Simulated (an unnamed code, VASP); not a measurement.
## Cd: VASP beside the unnamed code

Contents of INCAR:

```
PREC = Accurate
ENCUT = 600
EDIFF = 1E-7
ISMEAR = -1
SIGMA = 0.05
LREAL = F
LASPH = T
NELM = 80
ALGO = Normal
ISIF = 3
LWAVE = F
LCHARG = F
GGA = PE
IBRION = 2
NSW = 100
EDIFFG = -0.005
```

The input KPOINTS:

```
Automatic mesh
0
Gamma
  14 14 8
```

File POSCAR:

```
Cd
1.0
    2.9249215110      0.0000000000      0.0000000000
   -1.4624607555      2.5330563326      0.0000000000
    0.0000000000      0.0000000000      4.7383728478
Cd
2
Direct
    0.3333333333      0.6666666667      0.2500000000
    0.6666666667      0.3333333333      0.7500000000
```

Input for the unnamed code:

```yaml
crystal:
  lattice:
    - [2.924921511, 0.0, 0.0]
    - [-1.4624607555, 2.5330563326, 0.0]
    - [0.0, 0.0, 4.7383728478]
  atoms:
    - { symbol: Cd, position: [0.3333333333, 0.6666666667, 0.25] }
    - { symbol: Cd, position: [0.6666666667, 0.3333333333, 0.75] }
kpoints:
  mp_grid: { grid: [14, 14, 8] }
scf:
  occupations: { method: fermi_dirac, width: 0.05 }
hamiltonian:
  xc: pbe
  pseudopotentials: { kind: paw }
output:
  forces: true
  stress: true
relax:
  f_tol: 0.005
  max_steps: 80
  cell: {}
```

Alike in both runs: task relaxation of cell and atoms; functional PBE; k mesh 14 × 14 × 8; occupations fermi-dirac, width 0.05 eV; no spin polarisation.

```csv
,VASP,unnamed code
version,VASP 6.6.1,unnamed code
potentials or method,"VASP PAW PBE potentials, release 64 (Cd)","PAW with the unnamed code's default frozen-core files, scalar-relativistic"
plane-wave cutoff (eV),600,420
valence electrons in the cell,24,40
```

```tsv
	VASP	unnamed code	unnamed code less VASP
relaxed volume (Å³/atom)	22.73	22.70	-0.037
relaxed length of the cell vector where the two differ most in proportion (Å)	5.536	5.592	+0.0558
```

VASP's potentials hold 24 valence electrons a cell and the unnamed code's 40, so a difference there can come from the potentials and not from the codes.

Noted on VASP's run: the volume moved by over 15 %.

Cost of the runs:

|  | VASP | unnamed code |
| --- | --- | --- |
| wall time | not given | 37 s |
| run on | 1 core | 1 thread |
| processor | Intel Xeon 6975P-C (Granite Rapids) | Intel Xeon 6975P-C (Granite Rapids) |
| launch command | `mpirun -np 1 vasp_std > vasp.out` | `dft run input.yaml --threads 1 --pin off --max-ram 2048MiB --backend cpu --events-out ev --progress --plain --runs-dir out` |

Each run was timed once on a shared host, so it is rough. The unnamed code's time covers its whole relaxation, of 20 steps. The unnamed code was a development build.
